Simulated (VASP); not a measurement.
# Si15SnC15 (a cell with a defect) in VASP: further runs, part 2 of 2

VASP 6.6.1.

**3. Single point, LDA**

INCAR reads:

```
SYSTEM = Si15SnC15
PREC     = Accurate       ! precision mode
ENCUT    = 520            ! plane-wave cutoff, eV
EDIFF    = 1E-6           ! SCF threshold, eV
ISMEAR   = -1             ! smearing method
SIGMA    = 0.01           ! smearing width, eV
LREAL    = Auto         
LASPH    = .True.         ! aspherical terms in the spheres
NELM     = 120            ! most SCF steps
ALGO     = Normal         ! electronic algorithm
ISIF     = 2              ! what is computed and relaxed
LWAVE    = .False.        ! write WAVECAR
LCHARG   = .False.        ! write CHGCAR
GGA      = CA             ! functional
NBANDS   = 88             ! bands
GGA_COMPAT= .False.
```

KPOINTS reads:

```
Automatic mesh
0
Gamma
  1 1 1
  0.25 0.25 0.25
```

POSCAR reads:

```
Si15SnC15
1.0
   -4.3797050000      4.3797050000     -4.3797050000
    4.3797050000      4.3797050000      4.3797050000
    4.3797050000     -4.3797050000     -4.3797050000
Si Sn C
15 1 15
Direct
    0.0140967200      0.0134957400      0.7679602500
   -0.0145142900      0.2220845700      0.4771030200
    0.0014966900      0.4906685900      0.2514195100
   -0.0029771900      0.7593234400      0.0256931800
    0.2227237100     -0.0150063200      0.4771540500
    0.2486567700      0.5116208300     -0.0091945600
    0.2573511900      0.7567479800      0.7514262700
    0.4912307900      0.0008871500      0.2514192900
    0.5121998600      0.2480587100     -0.0091923800
    0.4976588200      0.4970575200      0.7348957000
    0.5092862200      0.7722797400      0.5120473400
    0.7598635500     -0.0035658900      0.0257411900
    0.7573505600      0.2567669100      0.7514437800
    0.7728570700      0.5086863900      0.5120457900
    0.7392160600      0.7386023600      0.2514013500
    0.2850889600      0.2844567300      0.2517286000
    0.0043468300      0.2527270800      0.7428855700
    0.0193798000      0.4933106100      0.5050130900
   -0.0209310400      0.7181476900      0.2514059200
    0.2533163700      0.0037519900      0.7428883400
    0.0551122400      0.0546100900      0.2515307900
    0.2605148900      0.5471530400      0.2514311700
    0.2403191300      0.7651895700     -0.0021773800
    0.4939205700      0.0188136000      0.5050379300
    0.5477702400      0.2598956100      0.2514316100
    0.4954825100      0.4948818300     -0.0092391000
    0.5129235500      0.7613243700      0.7599843400
    0.7186543200     -0.0216016700      0.2514048600
    0.7657802900      0.2397346300     -0.0021528400
    0.7619117600      0.5123274300      0.7599828700
    0.7561096300      0.7555090700      0.5120249100
```

Potentials or basis: VASP PAW LDA potentials, release 64 (Si, Sn_d, C).

Started as:

```bash
$ cat potpaw_LDA.64/Si/POTCAR potpaw_LDA.64/Sn_d/POTCAR potpaw_LDA.64/C/POTCAR > POTCAR
$ mpirun -np 1 vasp_std > vasp.out
```

OUTCAR:

```text
SYSTEM = Si15SnC15
   PREC = Accurate
   ENCUT = 520
   EDIFF = 1E-6
   ISMEAR = -1
   LREAL = Auto
   LASPH = .True.
   NELM = 120
   ISIF = 2
   GGA = CA

 ion  position               nearest neighbor table
   1  0.014  0.013  0.768-  20 1.91  17 1.91  31 1.95  16 3.01   9 3.09   6 3.09   7 3.10  13 3.10
                             5 3.11   2 3.11  14 3.13  11 3.13
   2  0.985  0.222  0.477-  28 1.88  17 1.90  18 1.91  21 2.10  12 2.80   5 2.94  15 3.00   3 3.07
                             8 3.07  14 3.10   1 3.11  13 3.12  16 3.27
   3  0.001  0.491  0.251-  19 1.79  22 1.87  29 1.88  18 1.88  14 3.03   9 3.03  16 3.05  12 3.07
                             2 3.07   5 3.07   4 3.07  13 3.10   7 3.10
   4  0.997  0.759  0.026-  19 1.88  30 1.90  23 1.91  21 2.10   5 2.80  12 2.94  15 3.00   8 3.06
                             3 3.07   6 3.11  10 3.11  13 3.12  16 3.28
   5  0.223  0.985  0.477-  19 1.88  20 1.90  24 1.91  21 2.10   4 2.80   2 2.94  15 3.00   8 3.07
                             3 3.07  11 3.10   1 3.11   7 3.12  16 3.27
   6  0.249  0.512  0.991-  22 1.87  17 1.90  26 1.92  23 1.93   7 3.00  16 3.03   8 3.03  13 3.04
                            15 3.05   1 3.09   4 3.11  10 3.13
   7  0.257  0.757  0.751-  23 1.90  18 1.90  27 1.91  20 1.91  14 3.00   6 3.00   9 3.04  11 3.04
                            10 3.10   1 3.10   8 3.10   3 3.10  12 3.12   5 3.12
   8  0.491  0.001  0.251-  28 1.79  25 1.87  23 1.88  24 1.88  11 3.03   6 3.03  16 3.05   4 3.06
                             5 3.07   2 3.07  12 3.07   7 3.10  13 3.10
   9  0.512  0.248  0.991-  25 1.87  20 1.90  26 1.92  29 1.93  13 3.00  16 3.03   3 3.03   7 3.04
                            15 3.05   1 3.09  12 3.10  10 3.13
  10  0.498  0.497  0.735-  30 1.91  27 1.91  26 1.95  16 3.00  14 3.09  11 3.09  13 3.10   7 3.10
                             4 3.11  12 3.11   9 3.13   6 3.13
  11  0.509  0.772  0.512-  22 1.87  27 1.90  31 1.92  24 1.93  13 3.00  16 3.03   8 3.03   7 3.04
                            15 3.05  10 3.09   5 3.10   1 3.13
  12  0.760  0.996  0.026-  28 1.88  27 1.90  29 1.91  21 2.10   2 2.80   4 2.94  15 3.00   3 3.07
                             8 3.07   9 3.10  10 3.11   7 3.12  16 3.28
  13  0.757  0.257  0.751-  24 1.90  29 1.90  30 1.91  17 1.91  11 3.00   9 3.00   6 3.04  14 3.04
                            10 3.10   1 3.10   3 3.10   8 3.10   2 3.12   4 3.12
  14  0.773  0.509  0.512-  25 1.87  30 1.90  31 1.92  18 1.93   7 3.00  16 3.03   3 3.03  13 3.04
                            15 3.05  10 3.09   2 3.10   1 3.13
  15  0.739  0.739  0.251-  28 1.88  19 1.88  31 1.90  26 1.90   2 3.00  12 3.00   5 3.00   4 3.00
                             9 3.05   6 3.05  14 3.05  11 3.05
  16  0.285  0.284  0.252-  21 2.01  25 2.06  22 2.06  10 3.00   1 3.01  14 3.03  11 3.03   9 3.03
                             6 3.03   8 3.05   3 3.05   5 3.27   2 3.27   4 3.28  12 3.28
  17  0.004  0.253  0.743-   2 1.90   6 1.90  13 1.91   1 1.91
  18  0.019  0.493  0.505-   3 1.88   7 1.90   2 1.91  14 1.93
  19  0.979  0.718  0.251-   3 1.79  15 1.88   5 1.88   4 1.88
  20  0.253  0.004  0.743-   5 1.90   9 1.90   7 1.91   1 1.91
  21  0.055  0.055  0.252-  16 2.01   2 2.10   5 2.10  12 2.10   4 2.10
  22  0.261  0.547  0.251-   3 1.87   6 1.87  11 1.87  16 2.06
  23  0.240  0.765  0.998-   8 1.88   7 1.90   4 1.91   6 1.93
  24  0.494  0.019  0.505-   8 1.88  13 1.90   5 1.91  11 1.93
  25  0.548  0.260  0.251-   8 1.87   9 1.87  14 1.87  16 2.06
  26  0.495  0.495  0.991-  15 1.90   9 1.92   6 1.92  10 1.95
  27  0.513  0.761  0.760-  12 1.90  11 1.90   7 1.91  10 1.91
  28  0.719  0.978  0.251-   8 1.79  15 1.88   2 1.88  12 1.88
  29  0.766  0.240  0.998-   3 1.88  13 1.90  12 1.91   9 1.93
  30  0.762  0.512  0.760-   4 1.90  14 1.90  13 1.91  10 1.91
  31  0.756  0.756  0.512-  15 1.90  14 1.92  11 1.92   1 1.95

  LATTYP: Found a body centered cubic cell.
 ALAT       =     8.7594100000

  Lattice vectors:

 A1 = (  -4.3797050000,   4.3797050000,  -4.3797050000)
 A2 = (   4.3797050000,   4.3797050000,   4.3797050000)
 A3 = (   4.3797050000,  -4.3797050000,  -4.3797050000)

Analysis of symmetry for initial positions (statically):
[... 151 lines left out ...]
   ISTART =      0    job   : 0-new  1-cont  2-samecut
   ICHARG =      2    charge: 1-file 2-atom 10-const
   ISPIN  =      1    spin polarized calculation?
   LNONCOLLINEAR =      F non collinear calculations
   LSORBIT =      F    spin-orbit coupling
   LASPH  =      T    aspherical Exc in radial PAW
   ENCUT  =  520.0 eV  38.22 Ry    6.18 a.u.  14.10 14.10 14.10*2*pi/ulx,y,z
   NELM   =    120;   NELMIN=  2; NELMDL= -5     # of ELM steps
   EDIFF  = 0.1E-05   stopping-criterion for ELM
   LREAL  =      T    real-space projection
   EDIFFG = 0.1E-04   stopping-criterion for IOM
   NSW    =      0    number of steps for IOM
   IBRION =     -1    ionic relax: 0-MD 1-quasi-New 2-CG
   NFREE  =      0    steps in history (QN), initial steepest desc. (CG)
   ISIF   =      2    stress and relaxation
   ISYM   =      2    0-nonsym 1-usesym 2-fastsym
   POTIM  = 0.5000    time-step for ionic-motion
   TEBEG  =    0.0;   TEEND  =   0.0 temperature during run
   PSTRESS=    0.0 pullay stress
   NELECT =     134.0000    total number of electrons
   NUPDOWN=      -1.0000    fix difference up-down
   EMIN   =  10.00;   EMAX   =-10.00  energy-range for DOS
   EFERMI =   0.00;   METHOD = LEGACY
   ISMEAR =    -1;   SIGMA  =   0.01  broadening in eV -4-tet -1-fermi 0-gaus
   EFERMI_NEDOS =   21; number of points for ismear=-14 and -15
   IALGO  =     38    algorithm
   IMIX   =      4    mixing-type and parameters
     AMIX     =   0.40;   BMIX     =  1.00
     AMIX_MAG =   1.60;   BMIX_MAG =  1.00
  volume/ion in A,a.u.               =      10.84        73.15
  Fermi-wavevector in a.u.,A,eV,Ry     =   1.204976  2.277074 19.755198  1.451966
  Thomas-Fermi vector in A             =   2.340685
   LORBIT       =      0    0 simple, 1 ext, 2 COOP (PROOUT), +10 PAW based schemes
   GGA     = CA    functional components
   LHFCALC =     F    Hartree Fock is set to
   AEXX    =    0.0000 exact exchange contribution
   IVDW    =     0    specifies the selected vdW correction
   LEPSILON=     F    determine dielectric tensor
   LRPA    =     F    only Hartree local field effects (RPA)
 non-spin polarized calculation
  energy-cutoff  :      520.00
  volume of cell :      336.04
 maximum number of plane-waves:      9024
 NGX is ok and might be reduce to    56
   NGX = 29   NGY = 29   NGZ = 29

 number of electron     133.9999995 magnetization

 Free energy of the ion-electron system (eV)
  ---------------------------------------------------
  ext. energy  EPLUGINS =         0.00000000
  ---------------------------------------------------
  free energy    TOTEN  =      -242.30465274 eV

  energy without entropy =     -242.30465274  energy(sigma->0) =     -242.30465274

 E-fermi :   8.9443     XC(G=0): -11.5299

 val. band max:        8.6573882697   @ k =   0.2500   0.2500   0.2500
 cond. band min:      10.3736550631   @ k =   0.2500   0.2500   0.2500
 fundamental gap:      1.7162667934
 Fermi energy:         8.9442909082

 k-point     1 :       0.2500    0.2500    0.2500
  band No.  band energies     occupation
      1     -12.3557      2.00000
      2     -12.3534      2.00000
      3     -12.3386      2.00000
      4     -12.2295      2.00000
      5     -12.2272      2.00000
      6      -6.2789      2.00000
[... 71 lines left out ...]
     78      12.1373      0.00000
     79      12.2814      0.00000
 [bands above 79 left out]

------------------------ aborting loop because EDIFF is reached ----------------------------------------

  FORCE on cell =-STRESS in cart. coord.  units (eV):
  Direction    XX          YY          ZZ          XY          YZ          ZX
  --------------------------------------------------------------------------------------
  -------------------------------------------------------------------------------------
  Total      -16.3866679     16.9657566    -16.3899876      0.0080870     -0.0328517      7.3286946
  in kB      -78.1279924     80.8889589    -78.1438202      0.0385570     -0.1566298     34.9415879
  external PRESSURE =     -25.1276179 kB  Pullay stress =       0.0000000 kB

 VOLUME and BASIS-vectors are now :
 -----------------------------------------------------------------------------
  energy-cutoff  :      520.00
  volume of cell :      336.04
      direct lattice vectors                 reciprocal lattice vectors
    -4.379705000  4.379705000 -4.379705000     0.000000000  0.114162940 -0.114162940
     4.379705000  4.379705000  4.379705000     0.114162940  0.114162940  0.000000000
     4.379705000 -4.379705000 -4.379705000     0.114162940  0.000000000 -0.114162940

 POSITION                                       TOTAL-FORCE (eV/Angst)
 -----------------------------------------------------------------------------------
      3.36081     -3.24259     -3.36607        -0.085295      0.123305      0.085261
     -1.25390      3.19923     -5.43304         0.042393     -0.089885      0.107349
      3.24357      1.05440      1.04129         0.034855      0.046896      0.039736
     -0.92852      7.57975     -1.15358        -0.044692     -0.091824     -0.105566
      5.42831      3.19965      1.24872        -0.108347     -0.091272     -0.043934
      5.49114     -1.00964     -3.18773         0.026447     -0.022572     -0.012775
[... 23 lines left out ...]
      2.23540      2.25229     -4.42161         0.000137      0.000363     -0.001635
      2.23989      4.37793     -2.24515        -0.014842      0.012982      0.017448
 -----------------------------------------------------------------------------------
    total drift:                                0.004197      0.020900     -0.017223

  FREE ENERGIE OF THE ION-ELECTRON SYSTEM (eV)
  ---------------------------------------------------
  free  energy   TOTEN  =      -242.3046527361 eV

  energy  without entropy=     -242.3046527361  energy(sigma->0) =     -242.30465274
```

Run time: 83 s. Hardware: 1 thread of Intel Xeon 8481C, shared host; peak memory 0.33 GiB.

Results:

```yaml
Free_energy: -242.3047 eV
Pressure: -2.5 GPa
Largest_force: 0.199 eV/Å
Band_gap_on_the_k_mesh: 1.72 eV
```

Forces on the atoms (eV/Å):
```
Si  -0.085  0.123  0.085
Si   0.042 -0.090  0.107
Si   0.035  0.047  0.040
Si  -0.045 -0.092 -0.106
Si  -0.108 -0.091 -0.044
Si   0.026 -0.023 -0.013
Si  -0.001  0.006 -0.001
Si  -0.038  0.045 -0.033
Si   0.012 -0.021 -0.028
Si   0.086  0.125 -0.085
Si  -0.014 -0.022  0.028
Si   0.103 -0.089  0.045
Si   0.000  0.006 -0.001
Si  -0.027 -0.020  0.013
Si   0.001 -0.010 -0.001
Sn   0.003 -0.001  0.005
C    0.005 -0.003 -0.002
C   -0.009  0.003  0.038
C    0.000  0.039  0.003
C    0.003 -0.001 -0.004
C    0.006  0.199 -0.013
C   -0.112 -0.108 -0.111
C    0.011  0.006 -0.036
C   -0.040  0.004  0.010
C    0.114 -0.106  0.114
C    0.015  0.008 -0.009
C    0.000 -0.003 -0.002
C   -0.006  0.045 -0.006
C    0.037  0.009 -0.008
C    0.000  0.000 -0.002
C   -0.015  0.013  0.017
```

Stress tensor (GPa, compression positive):
```
-7.81  0.00  3.49
 0.00  8.09 -0.02
 3.49 -0.02 -7.81
```

Caveat: the k points lie up to 1.01 Å⁻¹ apart, too coarse for converged energies, forces and pressures; spin-orbit coupling is left out, which moves the levels of the heavy elements.
